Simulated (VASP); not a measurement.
# EuS (Fm-3m) in VASP: single point with PBE-based screened hybrid with 40 % exact exchange

Aim: the single point of EuS with PBE-based screened hybrid with 40 % exact exchange.

Program: VASP 6.6.1. These are calculated values, not measurements. Logs are shortened: lines on timing, memory, paths and dates and some standing lists are left out, and cuts for length are marked.

**1. The cell of the first run**

The structure is cubic, space group Fm-3m (No. 225). Conventional cell: a = 5.957 Å, b = 5.957 Å, c = 5.957 Å, α = 90.00°, β = 90.00°, γ = 90.00°. Within 3.9 Å of Eu (site symmetry m-3m) lie 6 S at 2.98 Å. S (site symmetry m-3m) has 6 Eu at 2.98 Å within 3.9 Å.

**2. Single point, PBE-based screened hybrid with 40 % exact exchange, collinear spin, ferromagnetic start**

Contents of POSCAR:

```
EuS
1.0
    0.0000000000      2.9785018670      2.9785018670
    2.9785018670      0.0000000000      2.9785018670
    2.9785018670      2.9785018670      0.0000000000
Eu S
1 1
Direct
    0.5000000000      0.5000000000      0.5000000000
    0.0000000000      0.0000000000      0.0000000000
```

Contents of INCAR.step1:

```
PREC = Accurate
ENCUT = 520
EDIFF = 1E-5
ISMEAR = 0
SIGMA = 0.05
LREAL = F
LASPH = T
NELM = 200
ALGO = Normal
ISIF = 2
LWAVE = T
LCHARG = F
ISPIN = 2
MAGMOM = 7.55 0
LORBIT = 11
LMAXMIX = 6
GGA = PE
NBANDS = 22
GGA_COMPAT = F
```

Contents of INCAR.step2:

```
PREC = Accurate
ENCUT = 520
EDIFF = 1E-6
ISMEAR = 0
SIGMA = 0.05
LREAL = F
LASPH = T
NELM = 200
ALGO = Normal
ISIF = 2
LWAVE = F
LCHARG = F
ISPIN = 2
MAGMOM = 7.55 0
LORBIT = 11
LMAXMIX = 6
GGA = PE
LHFCALC = T
AEXX = 0.4
HFSCREEN = 0.20787
PRECFOCK = Normal
ISTART = 1
NBANDS = 22
GGA_COMPAT = F
```

Contents of KPOINTS:

```
regular mesh
0
Gamma
  4 4 4
```

Potentials or basis: VASP PAW PBE potentials, release 64 (Eu, S).

The run is started by

```bash
> cat potpaw_PBE.64/Eu/POTCAR potpaw_PBE.64/S/POTCAR > POTCAR
> cp INCAR.step1 INCAR
> mpirun -np 1 vasp_std > vasp.out
> cp INCAR.step2 INCAR
> mpirun -np 1 vasp_std > vasp.out
```

OUTCAR:

```text
PREC = Accurate
   ENCUT = 520
   EDIFF = 1E-6
   ISMEAR = 0
   LREAL = F
   LASPH = T
   NELM = 200
   ISIF = 2
   ISPIN = 2
   LORBIT = 11
   GGA = PE
   LHFCALC = T
   AEXX = 0.4
   HFSCREEN = 0.20787
   PRECFOCK = Normal
   ISTART = 1

 ion  position               nearest neighbor table
   1  0.500  0.500  0.500-   2 2.98   2 2.98   2 2.98   2 2.98   2 2.98   2 2.98
   2  0.000  0.000  0.000-   1 2.98   1 2.98   1 2.98   1 2.98   1 2.98   1 2.98

  LATTYP: Found a face centered cubic cell.
 ALAT       =     5.9570037340

  Lattice vectors:

 A1 = (   0.0000000000,   2.9785018670,   2.9785018670)
 A2 = (   2.9785018670,   0.0000000000,   2.9785018670)
 A3 = (   2.9785018670,   2.9785018670,   0.0000000000)

Analysis of symmetry for initial positions (statically):
=====================================================================
 Subroutine PRICEL returns:
 Original cell was already a primitive cell.

 Routine SETGRP: Setting up the symmetry group for a
 face centered cubic supercell.

 Subroutine GETGRP returns: Found 48 space group operations
 (whereof 48 operations were pure point group operations)
 out of a pool of 48 trial point group operations.

The static configuration has the point symmetry O_h .

Analysis of symmetry for dynamics (positions and initial velocities):
=====================================================================
 Subroutine PRICEL returns:
 Original cell was already a primitive cell.

 Routine SETGRP: Setting up the symmetry group for a
 face centered cubic supercell.

 Subroutine GETGRP returns: Found 48 space group operations
 (whereof 48 operations were pure point group operations)
 out of a pool of 48 trial point group operations.

The dynamic configuration has the point symmetry O_h .

Analysis of structural, dynamic, and magnetic symmetry:
=====================================================================
 Subroutine PRICEL returns:
 Original cell was already a primitive cell.

 Routine SETGRP: Setting up the symmetry group for a
 face centered cubic supercell.

 Subroutine GETGRP returns: Found 48 space group operations
 (whereof 48 operations were pure point group operations)
 out of a pool of 48 trial point group operations.

The overall configuration has the point symmetry O_h .

 Subroutine INISYM returns: Found 48 space group operations
 (whereof 48 operations are pure point group operations),
 and found     1 'primitive' translations

----------------------------------------------------------------------------------------

                                     Primitive cell

  volume of cell :      52.8474

  direct lattice vectors                    reciprocal lattice vectors
     0.000000000  2.978501867  2.978501867    -0.167869628  0.167869628  0.167869628
     2.978501867  0.000000000  2.978501867     0.167869628 -0.167869628  0.167869628
     2.978501867  2.978501867  0.000000000     0.167869628  0.167869628 -0.167869628

  length of vectors
     4.212237736  4.212237736  4.212237736     0.290758725  0.290758725  0.290758725

  position of ions in fractional coordinates (direct lattice)
     0.500000000  0.500000000  0.500000000
     0.000000000  0.000000000  0.000000000

  ion indices of the primitive-cell ions
   primitive index   ion index
                 1           1
                 2           2

----------------------------------------------------------------------------------------

 KPOINTS: regular mesh

Automatic generation of k-mesh.
 Grid dimensions read from file:
 generate k-points for:    4    4    4

 Generating k-lattice:

  Cartesian coordinates                     Fractional coordinates (reciprocal lattice)
    -0.041967407  0.041967407  0.041967407     0.250000000  0.000000000  0.000000000
     0.041967407 -0.041967407  0.041967407     0.000000000  0.250000000  0.000000000
     0.041967407  0.041967407 -0.041967407     0.000000000  0.000000000  0.250000000

  Length of vectors
     0.072689681  0.072689681  0.072689681

  Shift w.r.t. Gamma in fractional coordinates (k-lattice)
     0.000000000  0.000000000  0.000000000

 Subroutine IBZKPT returns following result:
 ===========================================

 Found      8 irreducible k-points:

 Following reciprocal coordinates:
            Coordinates               Weight
  0.000000  0.000000  0.000000      1.000000
  0.250000  0.000000  0.000000      8.000000
  0.500000  0.000000  0.000000      4.000000
  0.250000  0.250000  0.000000      6.000000
  0.500000  0.250000  0.000000     24.000000
 -0.250000  0.250000  0.000000     12.000000
  0.500000  0.500000  0.000000      3.000000
 -0.250000  0.500000  0.250000      6.000000
   k-points           NKPTS =      8   k-points in BZ     NKDIM =     64   number of bands    NBANDS=     22
   number of dos      NEDOS =    301   number of ions     NIONS =      2
   total plane-waves  NPLWV =  32768
   dimension x,y,z NGX =    32 NGY =   32 NGZ =   32
   dimension x,y,z NGXF=    64 NGYF=   64 NGZF=   64
   ions per type =               1   1
   NGX,Y,Z   is equivalent  to a cutoff of  12.63, 12.63, 12.63 a.u.
   NGXF,Y,Z  is equivalent  to a cutoff of  25.26, 25.26, 25.26 a.u.
 SYSTEM =  unknown system
   PREC   = accura    normal or accurate (medium, high low for compatibility)
   ISTART =      1    job   : 0-new  1-cont  2-samecut
   ICHARG =      0    charge: 1-file 2-atom 10-const
   ISPIN  =      2    spin polarized calculation?
   LNONCOLLINEAR =      F non collinear calculations
   LSORBIT =      F    spin-orbit coupling
   LASPH  =      T    aspherical Exc in radial PAW
   ENCUT  =  520.0 eV  38.22 Ry    6.18 a.u.   7.83  7.83  7.83*2*pi/ulx,y,z
   NELM   =    200;   NELMIN=  2; NELMDL=  0     # of ELM steps
   EDIFF  = 0.1E-05   stopping-criterion for ELM
   LREAL  =      F    real-space projection
   EDIFFG = 0.1E-04   stopping-criterion for IOM
   NSW    =      0    number of steps for IOM
   IBRION =     -1    ionic relax: 0-MD 1-quasi-New 2-CG
   NFREE  =      0    steps in history (QN), initial steepest desc. (CG)
   ISIF   =      2    stress and relaxation
   ISYM   =      3    0-nonsym 1-usesym 2-fastsym
   POTIM  = 0.5000    time-step for ionic-motion
   TEBEG  =    0.0;   TEEND  =   0.0 temperature during run
   PSTRESS=    0.0 pullay stress
   NELECT =      23.0000    total number of electrons
   NUPDOWN=      -1.0000    fix difference up-down
   EMIN   =  10.00;   EMAX   =-10.00  energy-range for DOS
   EFERMI =   0.00;   METHOD = LEGACY
   ISMEAR =     0;   SIGMA  =   0.05  broadening in eV -4-tet -1-fermi 0-gaus
   EFERMI_NEDOS =   21; number of points for ismear=-14 and -15
   IALGO  =     38    algorithm
   IMIX   =      1    mixing-type and parameters
     AMIX     =   0.40;   BMIX     =  1.00
     AMIX_MAG =   1.60;   BMIX_MAG =  1.00
  volume/ion in A,a.u.               =      26.42       178.32
  Fermi-wavevector in a.u.,A,eV,Ry     =   1.240632  2.344454 20.941641  1.539167
  Thomas-Fermi vector in A             =   2.375064
   LORBIT       =     11    0 simple, 1 ext, 2 COOP (PROOUT), +10 PAW based schemes
   GGA     = PE    functional components
   LHFCALC =     T    Hartree Fock is set to
   PRECFOCK=normal    Normal, Fast or Accurate (Low or Medium for compatibility)
   ENCUT4O =  -1.0   cutoff for four orbital integrals eV
   NKREDX  =     1    reduce k-point grid by
   NKREDY  =     1    reduce k-point grid by
   NKREDZ  =     1    reduce k-point grid by
   AEXX    =    0.4000 exact exchange contribution
   HFSCREEN=    0.2079 screening length (either q_TF or 0.3 A-1)
   HFSCREENC=   0.2079 screening length for correlation (either q_TF or 0.3 A-1)
   ENCUTFOCK=  -1.0 apply spherical cutoff to Coloumb kernel
   IVDW    =     0    specifies the selected vdW correction
   LEPSILON=     F    determine dielectric tensor
   LRPA    =     F    only Hartree local field effects (RPA)
 spin polarized calculation
 Gauss-broadening in eV      SIGMA  =   0.05
  energy-cutoff  :      520.00
  volume of cell :       52.85
 maximum number of plane-waves:      1428
  NGX = 24; NGY = 24; NGZ = 24

 number of electron      23.0000005 magnetization       7.0009438

 Free energy of the ion-electron system (eV)
  ---------------------------------------------------
  ext. energy  EPLUGINS =         0.00000000
  ---------------------------------------------------
  free energy    TOTEN  =       -39.40760497 eV

  energy without entropy =      -39.40760497  energy(sigma->0) =      -39.40760497

 E-fermi :   2.6456     XC(G=0):  -6.9519

 val. band max:        2.3466018931   @ k =   0.0000   0.0000   0.0000
 cond. band min:       4.0353886878   @ k =   0.5000   0.5000   0.0000
 fundamental gap:      1.6887867947
 Fermi energy:         2.6455685227

 spin component 1

 k-point     1 :       0.0000    0.0000    0.0000
  band No.  band energies     occupation
      1     -40.8837      1.00000
      2     -17.8894      1.00000
      3     -17.8894      1.00000
      4     -17.8894      1.00000
      5     -12.0188      1.00000
      6       0.1060      1.00000
[... 173 lines left out ...]
      5     -11.3233      1.00000
      6      -1.0502      1.00000
[... 14 lines left out ...]
     21      13.0980      0.00000
     22      13.5820      0.00000
 Fermi energy:         2.6455685227

 spin component 2

 k-point     1 :       0.0000    0.0000    0.0000
  band No.  band energies     occupation
      1     -37.3700      1.00000
      2     -15.2458      1.00000
      3     -15.2458      1.00000
      4     -15.2458      1.00000
      5     -12.0592      1.00000
      6       0.5977      1.00000
[... 174 lines left out ...]
      6      -0.9245      1.00000
[... 14 lines left out ...]
     21      15.7163      0.00000
     22      15.7422      0.00000

------------------------ aborting loop because EDIFF is reached ----------------------------------------

  FORCE on cell =-STRESS in cart. coord.  units (eV):
  Direction    XX          YY          ZZ          XY          YZ          ZX
  --------------------------------------------------------------------------------------
  -------------------------------------------------------------------------------------
  Total        0.1170834      0.1170834      0.1170834     -0.0000000      0.0000000     -0.0000000
  in kB        3.5496231      3.5496231      3.5496231     -0.0000000      0.0000000     -0.0000000
  external PRESSURE =       3.5496231 kB  Pullay stress =       0.0000000 kB

 VOLUME and BASIS-vectors are now :
 -----------------------------------------------------------------------------
  energy-cutoff  :      520.00
  volume of cell :       52.85
      direct lattice vectors                 reciprocal lattice vectors
     0.000000000  2.978501867  2.978501867    -0.167869628  0.167869628  0.167869628
     2.978501867  0.000000000  2.978501867     0.167869628 -0.167869628  0.167869628
     2.978501867  2.978501867  0.000000000     0.167869628  0.167869628 -0.167869628

 POSITION                                       TOTAL-FORCE (eV/Angst)
 -----------------------------------------------------------------------------------
      2.97850      2.97850      2.97850         0.000000      0.000000     -0.000000
      0.00000      0.00000      0.00000         0.000000     -0.000000      0.000000
 -----------------------------------------------------------------------------------
    total drift:                                0.000022      0.000036      0.000037

  FREE ENERGIE OF THE ION-ELECTRON SYSTEM (eV)
  ---------------------------------------------------
  free  energy   TOTEN  =       -39.4076049675 eV

  energy  without entropy=      -39.4076049675  energy(sigma->0) =      -39.40760497

 total charge

# of ion       s       p       d       f       tot
--------------------------------------------------
    1        2.036   5.852   0.200   6.854  14.941
    2        1.305   2.490   0.000   0.000   3.795
--------------------------------------------------
tot          3.341   8.342   0.200   6.854  18.736

 magnetization (x)

# of ion       s       p       d       f       tot
--------------------------------------------------
    1       -0.013  -0.103   0.030   6.833   6.747
    2       -0.006  -0.047   0.000   0.000  -0.054
--------------------------------------------------
tot         -0.019  -0.151   0.030   6.833   6.693
```

Wall time 30 min (1 thread of Oxide Virtual Turin-like, shared host); peak memory 0.29 GiB.

Results:

| Item | Value |
| --- | --- |
| Free energy | -39.4076 eV |
| Pressure | 0.4 GPa |
| Band gap on the k mesh | 1.69 eV (least direct gap 2.03 eV) |
| Net moment | 7.00 μB per cell |
| Site moments | Eu +6.75; S -0.05 μB |
| Valence electrons inside the program's atomic spheres | Eu 14.94; S 3.79 |

Levels at points of the mesh, in eV from the valence-band top:
Spin up:
| k point | band 12 | band 13 | band 14 | band 15 | band 16 | band 17 | band 18 | band 19 |
| --- | --- | --- | --- | --- | --- | --- | --- | --- |
| (0.00, 0.00, 0.00) | -0.71 | 0.00 | 0.00 | 0.00 | 3.61 | 3.91 | 3.91 | 3.91 |
| (0.50, 0.00, 0.00) | -0.74 | -0.74 | -0.71 | -0.70 | 5.55 | 6.38 | 6.99 | 6.99 |
| (0.50, 0.50, 0.00) | -0.76 | -0.72 | -0.34 | -0.34 | 1.69 | 6.17 | 6.25 | 7.86 |
Spin down:
| k point | band 6 | band 7 | band 8 | band 9 | band 10 | band 11 |
| --- | --- | --- | --- | --- | --- | --- |
| (0.00, 0.00, 0.00) | -1.75 | -1.75 | -1.75 | 3.97 | 4.60 | 4.60 |
| (0.50, 0.00, 0.00) | -4.61 | -3.02 | -3.02 | 5.63 | 7.07 | 8.02 |
| (0.50, 0.50, 0.00) | -3.07 | -2.16 | -2.16 | 2.27 | 6.76 | 7.12 |

Caveat: the k points lie up to 0.46 Å⁻¹ apart; the PAW data sets were made with another functional, which shifts forces and pressure a little; spin-orbit coupling is left out, which moves the levels of the heavy elements; a cell with one magnetic atom can't hold antiferromagnetic order, which such compounds often take.
